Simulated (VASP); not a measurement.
Input of a VASP 6.6.1 run:

Contents of INCAR:

```
PREC     = Accurate       # precision mode
ENCUT    = 500            # plane-wave cutoff, eV
EDIFF    = 1E-6           # SCF threshold, eV
ISMEAR   = -1             # smearing method
SIGMA    = 0.1            # smearing width, eV
LREAL    = False          # projectors in reciprocal space
LASPH    = True           # aspherical terms in the spheres
NELM     = 120            # most SCF steps
ALGO     = Normal         # electronic algorithm
ISIF     = 2              # what is computed and relaxed
LWAVE    = False          # write WAVECAR
LCHARG   = True           # write CHGCAR
GGA      = PE             # functional
LELF     = True           # ELF
LVHAR    = True         
NBANDS   = 14             # bands
GGA_COMPAT= False
```

File KPOINTS:

```
regular mesh
0
Gamma
  11 11 11
```

The input POSCAR:

```
ZrB
1.0
    0.0000000000      2.4563210000      2.4563210000
    2.4563210000      0.0000000000      2.4563210000
    2.4563210000      2.4563210000      0.0000000000
Zr B
1 1
Direct
    0.5000000000      0.5000000000      0.5000000000
    0.0101778228      0.0101778228     -0.0101778228
```

Potentials or basis: VASP PAW PBE potentials, release 64 (Zr_sv, B).

Launch:

```console
$ cat potpaw_PBE.64/Zr_sv/POTCAR potpaw_PBE.64/B/POTCAR > POTCAR
$ mpirun -np 1 vasp_std > vasp.out
```

(1) Estimate the largest force.

(2) Predict the band gap on the k mesh.

Results:

(1) 0.326 eV/Å.

(2) zero (an odd number of electrons rules out a gap without spin polarisation).

Caveat: an odd number of electrons without spin polarisation forces a metal; a magnetic or distorted state may lie lower.

Time and hardware: the PBE single point behind this (2 atoms in its input) needed 84 s (wall time) on one MPI rank of Intel Xeon 8481C. The host was shared, so the time is rough.
